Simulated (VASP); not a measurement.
# PtSe2 (P2_1/m) in VASP: single point with PBE

Aim: the single point of PtSe2 with PBE.

All numbers are computed with VASP 6.6.1; they aren't measurements. Logs are shortened: lines on timing, memory, paths and dates and some standing lists are left out, and cuts for length are marked.

## Step 1: The cell of the first run

The structure is monoclinic, space group P2_1/m (No. 11). The conventional cell has a = 5.062 Å, b = 3.724 Å, c = 13.150 Å, α = 90.00°, β = 90.00°, γ = 90.00°. Pt (site symmetry m) has 6 Se at 2.49 to 2.71 Å within 3.3 Å. Within 3.3 Å of Pt (site symmetry m) lie 6 Se at 2.49 Å. Within 3.5 Å of Se (site symmetry m) lie 3 Pt at 2.49 to 2.71 Å and 6 Se at 3.32 to 3.41 Å. Within 3.4 Å of Se (site symmetry m) lie 3 Pt at 2.49 Å and 6 Se at 3.32 Å. Within 3.4 Å of Se (site symmetry m) lie 3 Pt at 2.49 Å and 6 Se at 3.32 Å. Se (site symmetry m) has 3 Pt at 2.49 Å and 6 Se at 3.32 Å within 3.4 Å.

## Step 2: Single point, PBE (the distance across one plane changed)

The input, INCAR:

```
SYSTEM = PtSe2
ALGO = Fast ; EDIFF = 1E-6
ENCUT = 520 ; GGA = PE
ISIF = 2 ; ISMEAR = 0
KPAR = 4 ; LASPH = .True.
LCHARG = .False. ; LREAL = .False.
LWAVE = .False. ; NBANDS = 56
NELM = 60 ; PREC = Accurate
SIGMA = 0.15
```

The input, KPOINTS:

```
k-points
0
Gamma
  13 9 4
  0 0 0
```

The input, POSCAR:

```
PtSe2
1.0
    1.8620003023     -3.2250791273      0.0000000000
    0.0000000000      0.0000000000     -5.0620000000
   11.3885081648      6.5751582546      0.0000000000
Pt Se
4 8
Direct
    0.0000000000      0.0000000000      0.8583654194
    0.5000000000      0.0000000000      0.1226236313
    0.0000000000      0.0000000000      0.3678708940
    0.5000000000      0.0000000000      0.6131181567
    0.5000000000      0.7500000000      0.9401145069
    0.0000000000      0.7500000000      0.2043727189
    0.5000000000      0.7500000000      0.4496199816
    0.0000000000      0.7500000000      0.6948672442
    0.0000000000      0.2500000000      0.0408745438
    0.5000000000      0.2500000000      0.2861218065
    0.0000000000      0.2500000000      0.5313690692
    0.5000000000      0.2500000000      0.7766163319
```

Potentials or basis: VASP PAW PBE potentials, release 64 (Pt, Se).

Command:

```console
$ cat potpaw_PBE.64/Pt/POTCAR potpaw_PBE.64/Se/POTCAR > POTCAR
$ mpirun -np 4 vasp_std > vasp.out
```

OUTCAR:

```text
SYSTEM = PtSe2
   EDIFF = 1E-6
   ENCUT = 520
   GGA = PE
   ISIF = 2
   ISMEAR = 0
   LASPH = .True.
   LREAL = .False.
   NELM = 60
   PREC = Accurate

 ion  position               nearest neighbor table
   1  0.000  0.000  0.858-   5 2.49  12 2.49   5 2.49  12 2.49   8 2.49   9 2.71
   2  0.500  0.000  0.123-   9 2.49   9 2.49   6 2.49   6 2.49  10 2.49   5 2.71
   3  0.000  0.000  0.368-  10 2.49  10 2.49   6 2.49   7 2.49   7 2.49  11 2.49
   4  0.500  0.000  0.613-   8 2.49  11 2.49   8 2.49  11 2.49   7 2.49  12 2.49
   5  0.500  0.750  0.940-   1 2.49   1 2.49   2 2.71
   6  0.000  0.750  0.204-   3 2.49   2 2.49   2 2.49
   7  0.500  0.750  0.450-   4 2.49   3 2.49   3 2.49
   8  0.000  0.750  0.695-   4 2.49   4 2.49   1 2.49
   9  0.000  0.250  0.041-   2 2.49   2 2.49   1 2.71
  10  0.500  0.250  0.286-   3 2.49   3 2.49   2 2.49
  11  0.000  0.250  0.531-   4 2.49   4 2.49   3 2.49
  12  0.500  0.250  0.777-   1 2.49   1 2.49   4 2.49

  LATTYP: Found a simple orthorhombic cell.
 ALAT       =     3.7240006046
 B/A-ratio  =     1.3592908642
 C/A-ratio  =     3.5312337203

  Lattice vectors:

 A1 = (   1.8620003023,  -3.2250791273,   0.0000000000)
 A2 = (   0.0000000000,   0.0000000000,  -5.0620000000)
 A3 = (  11.3885081648,   6.5751582546,   0.0000000000)

Analysis of symmetry for initial positions (statically):
=====================================================================
 Subroutine PRICEL returns:
 Original cell was already a primitive cell.

 Routine SETGRP: Setting up the symmetry group for a
 simple orthorhombic supercell.

 Subroutine GETGRP returns: Found  4 space group operations
 (whereof  2 operations were pure point group operations)
 out of a pool of  8 trial point group operations.

The static configuration has the point symmetry C_1h.
 The point group associated with its full space group is C_2h.

Analysis of symmetry for dynamics (positions and initial velocities):
=====================================================================
 Subroutine PRICEL returns:
 Original cell was already a primitive cell.

 Routine SETGRP: Setting up the symmetry group for a
 simple orthorhombic supercell.

 Subroutine GETGRP returns: Found  4 space group operations
 (whereof  2 operations were pure point group operations)
 out of a pool of  8 trial point group operations.

The dynamic configuration has the point symmetry C_1h.
 The point group associated with its full space group is C_2h.

 Subroutine INISYM returns: Found  4 space group operations
 (whereof  2 operations are pure point group operations),
 and found     1 'primitive' translations

----------------------------------------------------------------------------------------

                                     Primitive cell

  volume of cell :     247.8952

  direct lattice vectors                    reciprocal lattice vectors
     1.862000302 -3.225079127  0.000000000     0.134264210 -0.232552434  0.000000000
     0.000000000  0.000000000 -5.062000000     0.000000000  0.000000000 -0.197550375
    11.388508165  6.575158255  0.000000000     0.065855860  0.038021899  0.000000000

  length of vectors
     3.724000605  5.062000000 13.150316509     0.268528420  0.197550375  0.076043797

  position of ions in fractional coordinates (direct lattice)
     0.000000000  0.000000000  0.858365419
     0.500000000  0.000000000  0.122623631
     0.000000000  0.000000000  0.367870894
     0.500000000  0.000000000  0.613118157
     0.500000000  0.750000000  0.940114507
     0.000000000  0.750000000  0.204372719
     0.500000000  0.750000000  0.449619982
     0.000000000  0.750000000  0.694867244
     0.000000000  0.250000000  0.040874544
     0.500000000  0.250000000  0.286121806
     0.000000000  0.250000000  0.531369069
     0.500000000  0.250000000  0.776616332

  ion indices of the primitive-cell ions
   primitive index   ion index
                 1           1
                 2           2
                 3           3
                 4           4
                 5           5
                 6           6
                 7           7
                 8           8
                 9           9
                10          10
                11          11
                12          12

----------------------------------------------------------------------------------------

 KPOINTS: k-points

Automatic generation of k-mesh.
 Grid dimensions read from file:
 generate k-points for:   13    9    4

 Generating k-lattice:

  Cartesian coordinates                     Fractional coordinates (reciprocal lattice)
     0.010328016 -0.017888649  0.000000000     0.076923077  0.000000000  0.000000000
     0.000000000  0.000000000 -0.021950042     0.000000000  0.111111111  0.000000000
     0.016463965  0.009505475  0.000000000     0.000000000  0.000000000  0.250000000

  Length of vectors
     0.020656032  0.021950042  0.019010949

  Shift w.r.t. Gamma in fractional coordinates (k-lattice)
     0.000000000  0.000000000  0.000000000

 Subroutine IBZKPT returns following result:
 ===========================================

 Found    133 irreducible k-points:

 Following reciprocal coordinates:
            Coordinates               Weight
  0.000000  0.000000  0.000000      1.000000
  0.076923  0.000000  0.000000      2.000000
  0.153846  0.000000  0.000000      2.000000
  0.230769  0.000000  0.000000      2.000000
  0.307692  0.000000  0.000000      2.000000
  0.384615  0.000000  0.000000      2.000000
[... 16 lines left out ...]
  0.076923  0.333333  0.000000      4.000000
  0.153846  0.333333  0.000000      4.000000
 [... further k-points ...]
   k-points           NKPTS =    133   k-points in BZ     NKDIM =    133   number of bands    NBANDS=     56
   number of dos      NEDOS =    301   number of ions     NIONS =     12
   total plane-waves  NPLWV = 109760
   dimension x,y,z NGX =    28 NGY =   40 NGZ =   98
   dimension x,y,z NGXF=    56 NGYF=   80 NGZF=  196
   ions per type =               4   8
   NGX,Y,Z   is equivalent  to a cutoff of  12.50, 13.14, 12.39 a.u.
   NGXF,Y,Z  is equivalent  to a cutoff of  25.00, 26.27, 24.78 a.u.
 SYSTEM =  PtSe2
   PREC   = accura    normal or accurate (medium, high low for compatibility)
   ISTART =      0    job   : 0-new  1-cont  2-samecut
   ICHARG =      2    charge: 1-file 2-atom 10-const
   ISPIN  =      1    spin polarized calculation?
   LNONCOLLINEAR =      F non collinear calculations
   LSORBIT =      F    spin-orbit coupling
   LASPH  =      T    aspherical Exc in radial PAW
   ENCUT  =  520.0 eV  38.22 Ry    6.18 a.u.   6.92  9.41 24.45*2*pi/ulx,y,z
   NELM   =     60;   NELMIN=  2; NELMDL= -5     # of ELM steps
   EDIFF  = 0.1E-05   stopping-criterion for ELM
   LREAL  =      F    real-space projection
   EDIFFG = 0.1E-04   stopping-criterion for IOM
   NSW    =      0    number of steps for IOM
   IBRION =     -1    ionic relax: 0-MD 1-quasi-New 2-CG
   NFREE  =      0    steps in history (QN), initial steepest desc. (CG)
   ISIF   =      2    stress and relaxation
   ISYM   =      2    0-nonsym 1-usesym 2-fastsym
   POTIM  = 0.5000    time-step for ionic-motion
   TEBEG  =    0.0;   TEEND  =   0.0 temperature during run
   PSTRESS=    0.0 pullay stress
   NELECT =      88.0000    total number of electrons
   NUPDOWN=      -1.0000    fix difference up-down
   EMIN   =  10.00;   EMAX   =-10.00  energy-range for DOS
   EFERMI =   0.00;   METHOD = LEGACY
   ISMEAR =     0;   SIGMA  =   0.15  broadening in eV -4-tet -1-fermi 0-gaus
   EFERMI_NEDOS =   21; number of points for ismear=-14 and -15
   IALGO  =     68    algorithm
   IMIX   =      4    mixing-type and parameters
     AMIX     =   0.40;   BMIX     =  1.00
     AMIX_MAG =   1.60;   BMIX_MAG =  1.00
  volume/ion in A,a.u.               =      20.66       139.41
  Fermi-wavevector in a.u.,A,eV,Ry     =   1.159168  2.190510 18.281744  1.343670
  Thomas-Fermi vector in A             =   2.295763
   LORBIT       =      0    0 simple, 1 ext, 2 COOP (PROOUT), +10 PAW based schemes
   GGA     = PE    functional components
   LHFCALC =     F    Hartree Fock is set to
   AEXX    =    0.0000 exact exchange contribution
   IVDW    =     0    specifies the selected vdW correction
   LEPSILON=     F    determine dielectric tensor
   LRPA    =     F    only Hartree local field effects (RPA)
 non-spin polarized calculation
 RMM-DIIS sequential band-by-band and
 Gauss-broadening in eV      SIGMA  =   0.15
  energy-cutoff  :      520.00
  volume of cell :      247.90
 maximum number of plane-waves:      6724
   NGX = 13   NGY = 19   NGZ = 49

 number of electron      87.9999998 magnetization

 Free energy of the ion-electron system (eV)
  ---------------------------------------------------
  ext. energy  EPLUGINS =         0.00000000
  ---------------------------------------------------
  free energy    TOTEN  =       -56.67357923 eV

  energy without entropy =      -56.64364019  energy(sigma->0) =      -56.65860971

 E-fermi :   6.2434     XC(G=0): -10.5395

 val. band max:        6.2375999900   @ k =   0.3077   0.3333   0.5000
 cond. band min:       6.2438482865   @ k =   0.1538   0.0000   0.0000
 fundamental gap:      0.0062482965
 Fermi energy:         6.2433606438

 k-point     1 :       0.0000    0.0000    0.0000
  band No.  band energies     occupation
      1      -9.3468      2.00000
      2      -8.7898      2.00000
      3      -8.5327      2.00000
      4      -7.4952      2.00000
      5      -7.4812      2.00000
      6      -6.8633      2.00000
[... 1405 lines left out ...]
     55      11.4091      0.00000
     56      11.6400      0.00000

 [... further k-points ...]

------------------------ aborting loop because EDIFF is reached ----------------------------------------

  FORCE on cell =-STRESS in cart. coord.  units (eV):
  Direction    XX          YY          ZZ          XY          YZ          ZX
  --------------------------------------------------------------------------------------
  -------------------------------------------------------------------------------------
  Total        7.0443146      9.1907156      6.9903114     -1.8588378      0.9221793      1.5972628
  in kB       45.5282794     59.4007354     45.1792498    -12.0138993      5.9601590     10.3233079
  external PRESSURE =      50.0360882 kB  Pullay stress =       0.0000000 kB

 VOLUME and BASIS-vectors are now :
 -----------------------------------------------------------------------------
  energy-cutoff  :      520.00
  volume of cell :      247.90
      direct lattice vectors                 reciprocal lattice vectors
     1.862000302 -3.225079127  0.000000000     0.134264210 -0.232552434  0.000000000
     0.000000000  0.000000000 -5.062000000     0.000000000  0.000000000 -0.197550375
    11.388508165  6.575158255  0.000000000     0.065855860  0.038021899  0.000000000

 POSITION                                       TOTAL-FORCE (eV/Angst)
 -----------------------------------------------------------------------------------
      9.77550      5.64389      0.00000         0.874238      0.504742     -0.386536
      2.32750     -0.80627      0.00000        -0.874238     -0.504742      0.386536
      4.18950      2.41881      0.00000        -0.028960     -0.016720     -0.059739
      7.91350      2.41881      0.00000         0.028960      0.016720      0.059739
     11.63750      4.56886     -3.79650         0.770401      0.444791      0.129924
      2.32750      1.34378     -3.79650        -0.198810     -0.114783      0.522080
      6.05150      1.34378     -3.79650        -0.056455     -0.032594      0.617685
      7.91350      4.56886     -3.79650         0.036014      0.020793      0.462333
      0.46550      0.26876     -1.26550        -0.770401     -0.444791     -0.129924
      4.18950      0.26876     -1.26550        -0.036014     -0.020793     -0.462333
      6.05150      3.49384     -1.26550         0.056455      0.032594     -0.617685
      9.77550      3.49384     -1.26550         0.198810      0.114783     -0.522080
 -----------------------------------------------------------------------------------
    total drift:                                0.000030      0.000017      0.000004

  FREE ENERGIE OF THE ION-ELECTRON SYSTEM (eV)
  ---------------------------------------------------
  free  energy   TOTEN  =       -56.6735792270 eV

  energy  without entropy=      -56.6436401943  energy(sigma->0) =      -56.65860971
```

It took 12 min on 4 MPI ranks of Oxide Virtual Turin-like, shared host; peak memory 1.3 GiB.

Results:

| Quantity | Value |
| --- | --- |
| Free energy | -56.6736 eV |
| Pressure | 5.0 GPa |
| Largest force | 1.081 eV/Å |
| Band gap on the k mesh | zero (bands 44 and 45 overlap by 0.40 eV) |

Forces on the atoms (eV/Å):
```
Pt   0.874  0.505 -0.387
Pt  -0.874 -0.505  0.387
Pt  -0.029 -0.017 -0.060
Pt   0.029  0.017  0.060
Se   0.770  0.445  0.130
Se  -0.199 -0.115  0.522
Se  -0.056 -0.033  0.618
Se   0.036  0.021  0.462
Se  -0.770 -0.445 -0.130
Se  -0.036 -0.021 -0.462
Se   0.056  0.033 -0.618
Se   0.199  0.115 -0.522
```

Caveat: the cell differs from its parent crystal (the distance across one plane changed); the cell stands under pressure; spin-orbit coupling is left out, which moves the levels of the heavy elements; forces of over 1 eV/Å act on the atoms, so gaps and moduli don't describe the material at rest.
